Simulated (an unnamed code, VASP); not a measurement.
One calculation of W, two programs

```
W
1.0
    -1.56769    1.56769    1.56769
     1.56769   -1.56769    1.56769
     1.56769    1.56769   -1.56769
W
1
Direct
  0.00000 0.00000 0.00000
```

Alike in both runs: task single point; functional LDA; k mesh 14 × 14 × 14; occupations gaussian, width 0.2 eV; no spin polarisation.

```csv
,VASP,unnamed code
version,VASP 6.6.1,unnamed code
potentials or method,"VASP PAW LDA potentials, release 64 (W_sv), cutoff 520 eV","plane waves (420 eV) with PAW, scalar-relativistic"
valence electrons in the cell,14,14
```

```csv
,VASP,unnamed code,unnamed code less VASP
pressure (GPa),1.9,0.0,-1.93
```

LDA's correlation is that of Perdew and Zunger in VASP and of Perdew and Wang (1992) in the unnamed code.

Neither program's run includes spin-orbit coupling.

Run times:

- unnamed code: 0.55 s of wall time on 2 threads of an Arm Neoverse V2, started by `dft run input.yaml --threads 2 --pin off --max-ram 5120MiB --backend cpu --events-out ev --progress --plain --runs-dir out`.

Each time is that of a single run on a host shared with other jobs, which can slow it. A time includes anything else that the run computed. The unnamed code was a development build. These times show the scale of the cost.
